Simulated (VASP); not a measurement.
**Na32H31 (a cell with a defect): relaxation of the atoms with PBEsol**

System: Na32H31 (a cell with a defect).

```
H Na
1.0
     9.58553    0.00000    0.00000
     0.00000    9.58553    0.00000
     0.00000    0.00000    9.58553
H Na
31 32
Direct
  0.25069 0.00109 0.99765
  0.24925 0.99765 0.49822
  0.24840 0.50251 0.00431
  0.74989 0.99714 0.00307
  0.74835 0.00193 0.49934
  0.75163 0.49951 0.00065
  0.74984 0.49843 0.49985
  0.99776 0.24936 0.99977
  0.00298 0.25007 0.49779
  0.99977 0.74942 0.99621
  0.00509 0.75015 0.50116
  0.49915 0.25038 0.99549
  0.49912 0.24869 0.50286
  0.49708 0.75176 0.99785
  0.49856 0.74662 0.49978
  0.99989 0.99918 0.24895
  0.00005 0.00168 0.75118
  0.00187 0.50108 0.24976
  0.99978 0.50016 0.74803
  0.50047 0.99731 0.24749
  0.50124 0.99724 0.75243
  0.49972 0.49654 0.25049
  0.49864 0.50184 0.74833
  0.25014 0.25339 0.25222
  0.25208 0.25133 0.75002
  0.24876 0.74860 0.25418
  0.24771 0.74654 0.74644
  0.75269 0.25389 0.25010
  0.74617 0.25038 0.75328
  0.75103 0.75326 0.24947
  0.75371 0.75377 0.75503
  0.99808 0.99935 0.99663
  0.00295 0.00021 0.49782
  0.00021 0.49873 0.00015
  0.99971 0.49961 0.50094
  0.50207 0.00024 0.99996
  0.49884 0.99995 0.49560
  0.49826 0.50053 0.00088
  0.49679 0.49643 0.49823
  0.24739 0.25294 0.99954
  0.24882 0.25108 0.49992
  0.25046 0.75291 0.99724
  0.24963 0.75028 0.49861
  0.75018 0.24882 0.99668
  0.75040 0.24893 0.50452
  0.74656 0.75053 0.00163
  0.75092 0.74941 0.49835
  0.24657 0.00125 0.24965
  0.24577 0.99857 0.75150
  0.25035 0.50392 0.24977
  0.24573 0.50260 0.74809
  0.75075 0.00003 0.25370
  0.75055 0.00057 0.74685
  0.74941 0.49989 0.24889
  0.75272 0.50553 0.74930
  0.99955 0.24879 0.24979
  0.99908 0.25054 0.75025
  0.00199 0.74995 0.25099
  0.00067 0.75296 0.74793
  0.49795 0.24838 0.25308
  0.49968 0.25188 0.74590
  0.50045 0.74543 0.25271
  0.50203 0.74805 0.75061
```

```
Program                : VASP 6.6.1
Task                   : relaxation of the atoms
Functional             : PBEsol
Potentials or basis    : VASP PAW PBE potentials, release 64 (H, Na_pv)
Cutoff                 : 520 eV
k mesh                 : 1 × 1 × 1, shifted
Occupations            : fermi-dirac, width 0.05 eV
Spin                   : no spin polarisation
Dipole correction      : no
Charge                 : 1
Further INCAR settings : LREAL = Auto; ALGO = Normal; EDIFF = 1e-06; ISYM = 0; IBRION = 2; EDIFFG = -0.03; NSW = 100; NELECT = 254.0
```

| Property | Result |
| --- | --- |
| Energy gained by relaxing | 10.1 meV/atom |
| Ionic steps | 8 |
| Largest force after relaxing | 0.027 eV/Å |

Forces on the atoms (eV/Å):
```
H    0.004 -0.004  0.002
H   -0.002 -0.010  0.003
H    0.004 -0.008  0.020
H    0.000  0.001 -0.009
H    0.001 -0.003  0.001
H    0.000 -0.003 -0.001
H    0.006 -0.002 -0.002
H    0.005  0.008  0.001
H   -0.005 -0.001 -0.001
H   -0.003 -0.001  0.004
H   -0.003  0.003 -0.002
H   -0.002  0.003  0.003
H    0.007  0.009 -0.004
H    0.003  0.001 -0.002
H   -0.002  0.013 -0.001
H    0.001  0.004  0.009
H    0.003 -0.008 -0.001
H   -0.002 -0.005 -0.004
H    0.001  0.006  0.007
H   -0.001  0.003  0.008
H   -0.004  0.010 -0.003
H    0.001  0.009  0.000
H    0.006 -0.009  0.004
H   -0.001 -0.010 -0.007
H    0.000 -0.011  0.001
H    0.000  0.000 -0.008
H    0.004  0.005  0.009
H   -0.001  0.002  0.002
H    0.002  0.001 -0.009
H   -0.005 -0.001  0.000
H   -0.008 -0.013 -0.008
Na  -0.008  0.002  0.002
Na   0.004  0.003  0.000
Na   0.009  0.000  0.001
Na  -0.003 -0.001  0.005
Na   0.015  0.003  0.000
Na   0.000  0.005  0.000
Na  -0.002  0.001  0.003
Na  -0.008  0.012  0.001
Na   0.005  0.002  0.001
Na   0.000  0.009 -0.005
Na  -0.004 -0.011  0.004
Na  -0.002  0.007 -0.004
Na   0.000 -0.017  0.005
Na  -0.001  0.003 -0.009
Na   0.003  0.015 -0.010
Na  -0.006 -0.008  0.001
Na   0.002 -0.001  0.017
Na  -0.005 -0.001 -0.005
Na   0.000 -0.005 -0.017
Na   0.006 -0.005 -0.016
Na  -0.005 -0.003 -0.026
Na   0.000  0.001  0.023
Na  -0.002  0.003  0.004
Na  -0.005 -0.009 -0.010
Na   0.000  0.003  0.008
Na   0.006  0.004 -0.006
Na   0.002 -0.004  0.004
Na   0.002 -0.008  0.004
Na  -0.005  0.005  0.000
Na   0.000  0.003  0.004
Na  -0.003  0.001  0.006
Na  -0.006 -0.001  0.000
```

The path:
| step | energy change (eV) | largest force (eV/Å) | pressure (GPa) |
| --- | --- | --- | --- |
| 1 | 0.0000 | 0.7583 | -0.57 |
| 2 | -0.2045 | 0.6287 | -0.56 |
| 3 | -0.5648 | 0.2313 | -0.49 |
| 4 | -0.6009 | 0.0923 | -0.45 |
| 5 | -0.6132 | 0.0733 | -0.46 |
| 6 | -0.6306 | 0.0426 | -0.44 |
| 7 | -0.6311 | 0.0504 | -0.44 |
| 8 | -0.6344 | 0.0271 | -0.44 |

Final structure:
```cif
data_structure
_symmetry_space_group_name_H-M 'P 1'
_symmetry_Int_Tables_number 1
_cell_length_a 9.5855
_cell_length_b 9.5855
_cell_length_c 9.5855
_cell_angle_alpha 90.000
_cell_angle_beta 90.000
_cell_angle_gamma 90.000
_cell_volume 880.74
loop_
_atom_site_label
_atom_site_type_symbol
_atom_site_fract_x
_atom_site_fract_y
_atom_site_fract_z
_atom_site_occupancy
H1 H 0.24943 0.00071 0.99934 1
H2 H 0.25005 0.00016 0.49944 1
H3 H 0.24912 0.50097 0.99944 1
H4 H 0.74959 0.00010 0.00055 1
H5 H 0.74989 0.00019 0.49979 1
H6 H 0.74965 0.50059 0.00005 1
H7 H 0.74982 0.50009 0.50028 1
H8 H 0.00094 0.25173 0.99979 1
H9 H 0.00576 0.25581 0.49981 1
H10 H 0.00178 0.74877 0.99937 1
H11 H 0.00590 0.74430 0.49976 1
H12 H 0.49784 0.25167 0.99948 1
H13 H 0.49389 0.25460 0.50019 1
H14 H 0.49772 0.74814 0.99990 1
H15 H 0.49446 0.74306 0.49969 1
H16 H 0.00163 0.99996 0.25085 1
H17 H 0.00136 0.00104 0.74783 1
H18 H 0.00564 0.50054 0.25576 1
H19 H 0.00508 0.50005 0.74363 1
H20 H 0.49807 0.99956 0.25092 1
H21 H 0.49819 0.99918 0.74810 1
H22 H 0.49414 0.49915 0.25562 1
H23 H 0.49357 0.50065 0.74386 1
H24 H 0.24980 0.25670 0.25603 1
H25 H 0.24966 0.25685 0.74398 1
H26 H 0.25002 0.74437 0.25600 1
H27 H 0.24948 0.74440 0.74330 1
H28 H 0.74990 0.25171 0.25171 1
H29 H 0.74932 0.25199 0.74884 1
H30 H 0.75031 0.74835 0.25175 1
H31 H 0.75050 0.74953 0.74870 1
Na1 Na 0.99853 0.00017 0.99940 1
Na2 Na 0.99727 0.00004 0.49950 1
Na3 Na 0.99648 0.50058 0.99982 1
Na4 Na 0.97994 0.50006 0.49950 1
Na5 Na 0.50038 0.99992 0.99972 1
Na6 Na 0.50250 0.99931 0.49953 1
Na7 Na 0.50232 0.49991 0.99954 1
Na8 Na 0.52028 0.49875 0.49987 1
Na9 Na 0.24925 0.24773 0.99969 1
Na10 Na 0.24970 0.22968 0.50008 1
Na11 Na 0.24990 0.75367 0.99935 1
Na12 Na 0.25023 0.76980 0.49985 1
Na13 Na 0.74944 0.24969 0.99961 1
Na14 Na 0.75007 0.24710 0.50073 1
Na15 Na 0.74959 0.75100 0.00073 1
Na16 Na 0.75035 0.75299 0.49973 1
Na17 Na 0.24973 0.00020 0.24601 1
Na18 Na 0.25002 0.00038 0.75265 1
Na19 Na 0.24987 0.50060 0.23033 1
Na20 Na 0.24901 0.50085 0.77025 1
Na21 Na 0.75016 0.00041 0.25003 1
Na22 Na 0.74962 0.00014 0.75003 1
Na23 Na 0.74992 0.49975 0.24705 1
Na24 Na 0.75017 0.50112 0.75326 1
Na25 Na 0.99986 0.25014 0.24941 1
Na26 Na 0.99940 0.25027 0.75005 1
Na27 Na 0.00007 0.75034 0.24949 1
Na28 Na 0.99979 0.75090 0.74937 1
Na29 Na 0.49994 0.24948 0.24984 1
Na30 Na 0.49946 0.25004 0.74965 1
Na31 Na 0.50006 0.74952 0.24968 1
Na32 Na 0.50021 0.74978 0.74956 1
```

Levels at points of the mesh, in eV from the Fermi level:
| k point | band 124 | band 125 | band 126 | band 127 | band 128 | band 129 | band 130 | band 131 |
| --- | --- | --- | --- | --- | --- | --- | --- | --- |
| (0.25, 0.25, 0.25) | -1.34 | -1.30 | -1.30 | -1.29 | 1.69 | 2.91 | 2.91 | 2.96 |

Wall time 18 min on 4 MPI ranks on AMD EPYC 7R13 Processor (Zen 3) (shared host), peak memory 0.38 GiB a rank.

Caveat: the cell carries a net charge on a neutralising background, which shifts energy and pressure; the cell is charged against a uniform background, so pressure and absolute levels hang on convention; the PAW data sets were made with another functional, which shifts forces and pressure a little.
